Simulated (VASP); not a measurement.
# LuGe (Fm-3m) in VASP: single point with PBE

Aim: the single point of LuGe with PBE.

Everything below comes from runs of VASP 6.6.1. Logs are shortened: lines on timing, memory, paths and dates and some standing lists are left out, and cuts for length are marked.

## Step 1: The cell of the first run

Symmetry: Fm-3m, No. 225, cubic system. Conventional cell: a = 5.729 Å, b = 5.729 Å, c = 5.729 Å, α = 90.00°, β = 90.00°, γ = 90.00°. Within 3.8 Å of Lu (site symmetry m-3m) lie 6 Ge at 2.86 Å. Ge (site symmetry m-3m) has 6 Lu at 2.86 Å within 3.8 Å.

## Step 2: Single point, PBE

The input, POSCAR:

```
LuGe
1.0
    0.0000000000      2.8642770000      2.8642770000
    2.8642770000      0.0000000000      2.8642770000
    2.8642770000      2.8642770000      0.0000000000
Lu Ge
1 1
Direct
    0.5000000000      0.5000000000      0.5000000000
    0.0000000000      0.0000000000      0.0000000000
```

The input, INCAR.step1:

```
SYSTEM = LuGe
ALGO     = Normal         ! electronic algorithm
EDIFF    = 1E-6           ! SCF threshold, eV
ENCUT    = 520            ! plane-wave cutoff, eV
GGA      = PE             ! functional
GGA_COMPAT= .FALSE.      
ISIF     = 2              ! what is computed and relaxed
ISMEAR   = -1             ! smearing method
LASPH    = .TRUE.         ! aspherical terms in the spheres
LCHARG   = .TRUE.         ! write CHGCAR
LORBIT   = 11             ! projections on sites
LREAL    = .FALSE.        ! projectors in reciprocal space
LWAVE    = .FALSE.        ! write WAVECAR
NBANDS   = 26             ! bands
NEDOS    = 2001           ! points of the DOS
NELM     = 120            ! most SCF steps
PREC     = Accurate       ! precision mode
SIGMA    = 0.1            ! smearing width, eV
```

The input, KPOINTS.step1:

```
k-points
0
G
  10 10 10
  0 0 0
```

The input, INCAR.step2:

```
SYSTEM = LuGe
ALGO     = Normal         ! electronic algorithm
EDIFF    = 1E-6           ! SCF threshold, eV
ENCUT    = 520            ! plane-wave cutoff, eV
GGA      = PE             ! functional
GGA_COMPAT= .FALSE.      
ICHARG   = 11             ! starting density
ISIF     = 2              ! what is computed and relaxed
ISMEAR   = -5             ! smearing method
LASPH    = .TRUE.         ! aspherical terms in the spheres
LCHARG   = .FALSE.        ! write CHGCAR
LORBIT   = 11             ! projections on sites
LREAL    = .FALSE.        ! projectors in reciprocal space
LWAVE    = .FALSE.        ! write WAVECAR
NBANDS   = 26             ! bands
NEDOS    = 2001           ! points of the DOS
NELM     = 120            ! most SCF steps
PREC     = Accurate       ! precision mode
SIGMA    = 0.1            ! smearing width, eV
```

The input, KPOINTS.step2:

```
k-points
0
G
  15 15 15
  0 0 0
```

Potentials or basis: VASP PAW PBE potentials, release 64 (Lu, Ge_d).

Launch:

```console
> cat potpaw_PBE.64/Lu/POTCAR potpaw_PBE.64/Ge_d/POTCAR > POTCAR
> cp INCAR.step1 INCAR
> cp KPOINTS.step1 KPOINTS
> mpirun -np 1 vasp_std > vasp.out
> cp INCAR.step2 INCAR
> cp KPOINTS.step2 KPOINTS
> mpirun -np 1 vasp_std > vasp.out
```

OUTCAR:

```text
SYSTEM = LuGe
   EDIFF = 1E-6
   ENCUT = 520
   GGA = PE
   ICHARG = 11
   ISIF = 2
   ISMEAR = -5
   LASPH = .TRUE.
   LORBIT = 11
   LREAL = .FALSE.
   NELM = 120
   PREC = Accurate

 ion  position               nearest neighbor table
   1  0.500  0.500  0.500-   2 2.86   2 2.86   2 2.86   2 2.86   2 2.86   2 2.86
   2  0.000  0.000  0.000-   1 2.86   1 2.86   1 2.86   1 2.86   1 2.86   1 2.86

  LATTYP: Found a face centered cubic cell.
 ALAT       =     5.7285540000

  Lattice vectors:

 A1 = (   0.0000000000,   2.8642770000,   2.8642770000)
 A2 = (   2.8642770000,   0.0000000000,   2.8642770000)
 A3 = (   2.8642770000,   2.8642770000,   0.0000000000)

Analysis of symmetry for initial positions (statically):
=====================================================================
 Subroutine PRICEL returns:
 Original cell was already a primitive cell.

 Routine SETGRP: Setting up the symmetry group for a
 face centered cubic supercell.

 Subroutine GETGRP returns: Found 48 space group operations
 (whereof 48 operations were pure point group operations)
 out of a pool of 48 trial point group operations.

The static configuration has the point symmetry O_h .

Analysis of symmetry for dynamics (positions and initial velocities):
=====================================================================
 Subroutine PRICEL returns:
 Original cell was already a primitive cell.

 Routine SETGRP: Setting up the symmetry group for a
 face centered cubic supercell.

 Subroutine GETGRP returns: Found 48 space group operations
 (whereof 48 operations were pure point group operations)
 out of a pool of 48 trial point group operations.

The dynamic configuration has the point symmetry O_h .

 Subroutine INISYM returns: Found 48 space group operations
 (whereof 48 operations are pure point group operations),
 and found     1 'primitive' translations

----------------------------------------------------------------------------------------

                                     Primitive cell

  volume of cell :      46.9975

  direct lattice vectors                    reciprocal lattice vectors
     0.000000000  2.864277000  2.864277000    -0.174564122  0.174564122  0.174564122
     2.864277000  0.000000000  2.864277000     0.174564122 -0.174564122  0.174564122
     2.864277000  2.864277000  0.000000000     0.174564122  0.174564122 -0.174564122

  length of vectors
     4.050699380  4.050699380  4.050699380     0.302353929  0.302353929  0.302353929

  position of ions in fractional coordinates (direct lattice)
     0.500000000  0.500000000  0.500000000
     0.000000000  0.000000000  0.000000000

  ion indices of the primitive-cell ions
   primitive index   ion index
                 1           1
                 2           2

----------------------------------------------------------------------------------------

 KPOINTS: k-points

Automatic generation of k-mesh.
 Grid dimensions read from file:
 generate k-points for:   15   15   15

 Generating k-lattice:

  Cartesian coordinates                     Fractional coordinates (reciprocal lattice)
    -0.011637608  0.011637608  0.011637608     0.066666667  0.000000000  0.000000000
     0.011637608 -0.011637608  0.011637608     0.000000000  0.066666667  0.000000000
     0.011637608  0.011637608 -0.011637608     0.000000000  0.000000000  0.066666667

  Length of vectors
     0.020156929  0.020156929  0.020156929

  Shift w.r.t. Gamma in fractional coordinates (k-lattice)
     0.000000000  0.000000000  0.000000000

 TETIRR: Found    484 inequivalent tetrahedra from    20250

 Subroutine IBZKPT returns following result:
 ===========================================

 Found    120 irreducible k-points:

 Following reciprocal coordinates:
            Coordinates               Weight
  0.000000  0.000000  0.000000      1.000000
  0.066667  0.000000  0.000000      8.000000
  0.133333  0.000000  0.000000      8.000000
  0.200000  0.000000  0.000000      8.000000
  0.266667  0.000000  0.000000      8.000000
  0.333333  0.000000  0.000000      8.000000
[... 16 lines left out ...]
  0.133333  0.133333  0.000000      6.000000
  0.200000  0.133333  0.000000     24.000000
 [... further k-points ...]
   k-points           NKPTS =    120   k-points in BZ     NKDIM =    120   number of bands    NBANDS=     26
   number of dos      NEDOS =   2001   number of ions     NIONS =      2
   total plane-waves  NPLWV =  27000
   dimension x,y,z NGX =    30 NGY =   30 NGZ =   30
   dimension x,y,z NGXF=    60 NGYF=   60 NGZF=   60
   ions per type =               1   1
   NGX,Y,Z   is equivalent  to a cutoff of  12.31, 12.31, 12.31 a.u.
   NGXF,Y,Z  is equivalent  to a cutoff of  24.62, 24.62, 24.62 a.u.
 SYSTEM =  LuGe
   PREC   = accura    normal or accurate (medium, high low for compatibility)
   ISTART =      0    job   : 0-new  1-cont  2-samecut
   ICHARG =     11    charge: 1-file 2-atom 10-const
   ISPIN  =      1    spin polarized calculation?
   LNONCOLLINEAR =      F non collinear calculations
   LSORBIT =      F    spin-orbit coupling
   LASPH  =      T    aspherical Exc in radial PAW
   ENCUT  =  520.0 eV  38.22 Ry    6.18 a.u.   7.53  7.53  7.53*2*pi/ulx,y,z
   NELM   =    120;   NELMIN=  2; NELMDL=  0     # of ELM steps
   EDIFF  = 0.1E-05   stopping-criterion for ELM
   LREAL  =      F    real-space projection
   EDIFFG = 0.1E-04   stopping-criterion for IOM
   NSW    =      0    number of steps for IOM
   IBRION =     -1    ionic relax: 0-MD 1-quasi-New 2-CG
   NFREE  =      0    steps in history (QN), initial steepest desc. (CG)
   ISIF   =      2    stress and relaxation
   ISYM   =      2    0-nonsym 1-usesym 2-fastsym
   POTIM  = 0.5000    time-step for ionic-motion
   TEBEG  =    0.0;   TEEND  =   0.0 temperature during run
   PSTRESS=    0.0 pullay stress
   NELECT =      39.0000    total number of electrons
   NUPDOWN=      -1.0000    fix difference up-down
   EMIN   =  10.00;   EMAX   =-10.00  energy-range for DOS
   EFERMI =   0.00;   METHOD = LEGACY
   ISMEAR =    -5;   SIGMA  =   0.10  broadening in eV -4-tet -1-fermi 0-gaus
   EFERMI_NEDOS =   21; number of points for ismear=-14 and -15
   IALGO  =     38    algorithm
   IMIX   =      4    mixing-type and parameters
     AMIX     =   0.40;   BMIX     =  1.00
     AMIX_MAG =   1.60;   BMIX_MAG =  1.00
  volume/ion in A,a.u.               =      23.50       158.58
  Fermi-wavevector in a.u.,A,eV,Ry     =   1.538407  2.907168 32.200871  2.366697
  Thomas-Fermi vector in A             =   2.644780
   LORBIT       =     11    0 simple, 1 ext, 2 COOP (PROOUT), +10 PAW based schemes
   GGA     = PE    functional components
   LHFCALC =     F    Hartree Fock is set to
   AEXX    =    0.0000 exact exchange contribution
   IVDW    =     0    specifies the selected vdW correction
   LEPSILON=     F    determine dielectric tensor
   LRPA    =     F    only Hartree local field effects (RPA)
 non-spin polarized calculation
 Fermi weights with tetrahedron method with Bloechl corrections
  energy-cutoff  :      520.00
  volume of cell :       47.00
 maximum number of plane-waves:      1295
 NGX is ok and might be reduce to    30

 number of electron      39.0000008 magnetization

 Free energy of the ion-electron system (eV)
  ---------------------------------------------------
  ext. energy  EPLUGINS =         0.00000000
  ---------------------------------------------------
  free energy    TOTEN  =       -10.16198803 eV

  energy without entropy =      -10.16198803  energy(sigma->0) =      -10.16198803

 E-fermi :   3.1420     XC(G=0): -10.9087

 val. band max:        3.1808525728   @ k =  -0.1333   0.0667   0.0000
 cond. band min:       3.1596653627   @ k =  -0.4000   0.4667   0.0667
 fundamental gap:     -0.0211872102
 Fermi energy:         3.1419871756

 k-point     1 :       0.0000    0.0000    0.0000
  band No.  band energies     occupation
      1     -52.3869      2.00000
      2     -23.0240      2.00000
      3     -23.0240      2.00000
      4     -23.0240      2.00000
      5     -20.1449      2.00000
      6     -20.1449      2.00000
[... 18 lines left out ...]
     25       6.2914      0.00000
     26       8.6628      0.00000

 k-point     2 :       0.0667    0.0000    0.0000
  band No.  band energies     occupation
      1     -52.3868      2.00000
      2     -23.0293      2.00000
      3     -23.0253      2.00000
      4     -23.0253      2.00000
      5     -20.1437      2.00000
      6     -20.1437      2.00000
[... 18 lines left out ...]
     25       6.9564      0.00000
     26       9.0948      0.00000

 k-point     3 :       0.1333    0.0000    0.0000
  band No.  band energies     occupation
      1     -52.3864      2.00000
      2     -23.0442      2.00000
      3     -23.0292      2.00000
      4     -23.0292      2.00000
      5     -20.1402      2.00000
      6     -20.1402      2.00000
[... 18 lines left out ...]
     25       7.9117      0.00000
     26      10.0416      0.00000

 k-point     4 :       0.2000    0.0000    0.0000
  band No.  band energies     occupation
      1     -52.3858      2.00000
      2     -23.0661      2.00000
      3     -23.0349      2.00000
      4     -23.0349      2.00000
      5     -20.1351      2.00000
      6     -20.1351      2.00000
[... 18 lines left out ...]
     25       8.9327      0.00000
     26      10.9863      0.00000
[... 496 lines left out ...]
      1     -52.3865      2.00000
      2     -23.0375      2.00000
      3     -23.0277      2.00000
      4     -23.0275      2.00000
      5     -20.1432      2.00000
      6     -20.1403      2.00000
[... 18 lines left out ...]
     25       7.8202      0.00000
     26       9.7259      0.00000

 k-point    23 :       0.1333    0.1333    0.0000
  band No.  band energies     occupation
      1     -52.3862      2.00000
      2     -23.0490      2.00000
      3     -23.0311      2.00000
      4     -23.0311      2.00000
      5     -20.1444      2.00000
      6     -20.1349      2.00000
[... 18 lines left out ...]
     25       7.6079      0.00000
     26      10.9576      0.00000

 k-point    24 :       0.2000    0.1333    0.0000
  band No.  band energies     occupation
      1     -52.3858      2.00000
      2     -23.0631      2.00000
      3     -23.0356      2.00000
      4     -23.0354      2.00000
      5     -20.1429      2.00000
      6     -20.1309      2.00000
[... 18 lines left out ...]
     25       8.3116      0.00000
     26      11.8970      0.00000

 [... further k-points ...]
[... 5 lines left out ...]
  --------------------------------------------------------------------------------------
  -------------------------------------------------------------------------------------
  Total        0.0120257      0.0120257      0.0120257     -0.0000000      0.0000000     -0.0000000
  in kB        0.4099634      0.4099634      0.4099634     -0.0000000      0.0000000     -0.0000000
  external PRESSURE =       0.4099634 kB  Pullay stress =       0.0000000 kB

 VOLUME and BASIS-vectors are now :
 -----------------------------------------------------------------------------
  energy-cutoff  :      520.00
  volume of cell :       47.00
      direct lattice vectors                 reciprocal lattice vectors
     0.000000000  2.864277000  2.864277000    -0.174564122  0.174564122  0.174564122
     2.864277000  0.000000000  2.864277000     0.174564122 -0.174564122  0.174564122
     2.864277000  2.864277000  0.000000000     0.174564122  0.174564122 -0.174564122

 POSITION                                       TOTAL-FORCE (eV/Angst)
 -----------------------------------------------------------------------------------
      2.86428      2.86428      2.86428        -0.000000      0.000000      0.000000
      0.00000      0.00000      0.00000         0.000000     -0.000000     -0.000000
 -----------------------------------------------------------------------------------
    total drift:                                0.000000      0.000000      0.000000

  FREE ENERGIE OF THE ION-ELECTRON SYSTEM (eV)
  ---------------------------------------------------
  free  energy   TOTEN  =       -10.1619880308 eV

  energy  without entropy=      -10.1619880308  energy(sigma->0) =      -10.16198803

 total charge

# of ion       s       p       d       f       tot
--------------------------------------------------
    1        2.245   6.066   0.871  13.969  23.150
    2        1.170   1.282   9.975   0.000  12.428
--------------------------------------------------
tot          3.415   7.349  10.846  13.969  35.578
```

It took 3.3 min on 1 thread of Intel Xeon (Emerald Rapids), shared host; peak memory 0.28 GiB.

Results:

- Valence electrons inside the program's atomic spheres: Lu 23.15; Ge 12.43

Caveat: spin-orbit coupling is left out, which moves the levels of the heavy elements; an odd number of electrons without spin polarisation forces a metal; a magnetic or distorted state may lie lower.
